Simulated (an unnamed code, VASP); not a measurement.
## AlN: VASP beside the unnamed code

File INCAR:

```
SYSTEM = AlN
ALGO = Normal ; EDIFF = 1E-7
ENCUT = 520 ; ISIF = 2
ISMEAR = 0 ; LASPH = .True.
LCHARG = .False. ; LREAL = .False.
LWAVE = .False. ; NBANDS = 26
NELM = 80 ; PREC = Accurate
SIGMA = 0.05
```

KPOINTS

```
k-points
0
Gamma
  8 6 4
  0 0 0
```

File POSCAR:

```
AlN
1.0
   -1.6378403119      2.8368226349      0.0000000000
    0.0000000000      0.0000000000      4.1006264518
    4.9135209358      2.8368226349      0.0000000000
Al N
4 4
Direct
    0.2603747616      0.7500000000      0.1877375294
    1.0000000000      0.7500000000      0.6666666667
    0.0000000000      0.2500000000      0.3333333333
    0.5000000000      0.2500000000      0.8333333333
    0.5000000000      0.2500000000      0.1666666667
    1.0000000000      0.2500000000      0.6666666667
    0.0000000000      0.7500000000      0.3333333333
    0.5000000000      0.7500000000      0.8333333333
```

Input for the unnamed code:

```yaml
crystal:
  lattice:
    - [-1.6378403119, 2.8368226349, 0.0]
    - [0.0, 0.0, 4.1006264518]
    - [4.9135209358, 2.8368226349, 0.0]
  atoms:
    - { symbol: Al, position: [0.2603747616, 0.75, 0.1877375294] }
    - { symbol: Al, position: [1.0, 0.75, 0.6666666667] }
    - { symbol: Al, position: [0.0, 0.25, 0.3333333333] }
    - { symbol: Al, position: [0.5, 0.25, 0.8333333333] }
    - { symbol: "N", position: [0.5, 0.25, 0.1666666667] }
    - { symbol: "N", position: [1.0, 0.25, 0.6666666667] }
    - { symbol: "N", position: [0.0, 0.75, 0.3333333333] }
    - { symbol: "N", position: [0.5, 0.75, 0.8333333333] }
basis:
  ecutwfc: 420
kpoints:
  mp_grid: { grid: [8, 6, 4] }
hamiltonian:
  xc: lda
  pseudopotentials: { kind: paw, paw: { folder: soft_1 } }
scf:
  occupations: { method: gaussian, width: 0.05 }
output:
  forces: true
  stress: true
  eigenvalues: true
```

Alike in both runs: task single point; functional LDA; k mesh 8 × 6 × 4; occupations gaussian, width 0.05 eV; no spin polarisation.

```csv
,VASP,unnamed code
version,VASP 6.6.1,unnamed code
potentials or method,"VASP PAW LDA potentials, release 64 (Al, N), cutoff 520 eV","scalar-relativistic, plane waves, PAW"
valence electrons in the cell,32,32
```

```tsv
	VASP	unnamed code	unnamed code less VASP
gap on the k mesh at the Fermi level (eV)	2.98	2.98	+0.002
least direct gap on the mesh (eV)	2.98	2.98	+0.002
rms of the force components (eV/Å)	17.998	19.253	+1.2541
```

LDA's correlation is that of Perdew and Zunger in VASP and of Perdew and Wang (1992) in the unnamed code. Atom by atom the forces differ by 1.256 eV/Å (rms over components).

How long it took:

- unnamed code: 12 s of wall time on 2 threads of an Arm Neoverse N1, started by `dft run input.yaml --threads 2 --pin off --max-ram 4096MiB --backend cpu --events-out ev --progress --plain --runs-dir out`.

Each run was timed once on a host shared with other jobs, which can slow it. A run may also have computed things that aren't shown. The unnamed code was a development build.
